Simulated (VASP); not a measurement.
Runs of VASP 6.6.1 on Hf3Si2O. The structure is that of space group P6/mmm (No. 191), or close to it. The cells are those of the table. The cell was generated, and may not be a known phase.

```tsv
task	cell	k mesh	cutoff (eV)	gap on the mesh (eV)	pressure (GPa)	relaxed volume (Å³/atom)
relaxation of cell and atoms	relaxed from a = 6.452, b = 6.452, c = 3.718 Å, angles 90.0, 90.0, 120.0°, 6 atoms	6 × 6 × 10	600	none	0.0	22.27
single point	a = 5.303, b = 5.303, c = 4.278 Å, angles 90.0, 90.0, 120.0°, 6 atoms	6 × 6 × 4	520	none	(a)	-
single point	a = 6.452, b = 6.452, c = 3.718 Å, angles 90.0, 90.0, 120.0°, 6 atoms	6 × 6 × 4	520	none	-0.3	-
single point	a = 6.452, b = 6.452, c = 3.718 Å, angles 90.0, 90.0, 120.0°, 6 atoms	3 × 3 × 6	520	none	-0.3	-
relaxation of cell and atoms	relaxed from a = 5.303, b = 5.303, c = 4.278 Å, angles 90.0, 90.0, 120.0°, 6 atoms	6 × 6 × 4	600	none	-0.1	22.18
single point	a = 6.450, b = 6.450, c = 3.715 Å, angles 90.0, 90.0, 120.0°, 6 atoms	6 × 6 × 10	520	none	-0.1	-
relaxation of cell and atoms	relaxed from a = 6.452, b = 6.452, c = 3.718 Å, angles 90.0, 90.0, 120.0°, 6 atoms	3 × 3 × 6	600	none	0.0	22.26
```

Alike in all rows: level PBE; potentials or basis VASP PAW PBE potentials, release 64 (Hf_pv, Si, O); no spin polarisation; smearing gaussian 0.1 eV.

Task: Estimate the missing entries.

Result: (a) 24.4.

Caveats: some runs use coarse meshes; spin-orbit coupling is left out, which moves the levels of the heavy elements; the volume moved by over 15 % at a fixed basis, so the end points are rough (at least some runs).

A k mesh can miss the band edges, and the runs leave out spin-orbit coupling on Hf.

A gap of «none» marks levels without a gap at the run's occupations.

Wall time of the runs with 6 atoms in the input: PBE single point (4 runs), 31 s to 1.8 min each; PBE cell relaxation (3 runs), 84 s to 6.9 min each. They ran on one MPI rank of Intel Xeon 6975P-C (Granite Rapids). Launch command: `mpirun -np 1 vasp_std > vasp.out`. Each time covers all that its run computed. The hosts were shared with other jobs, which can slow a run.
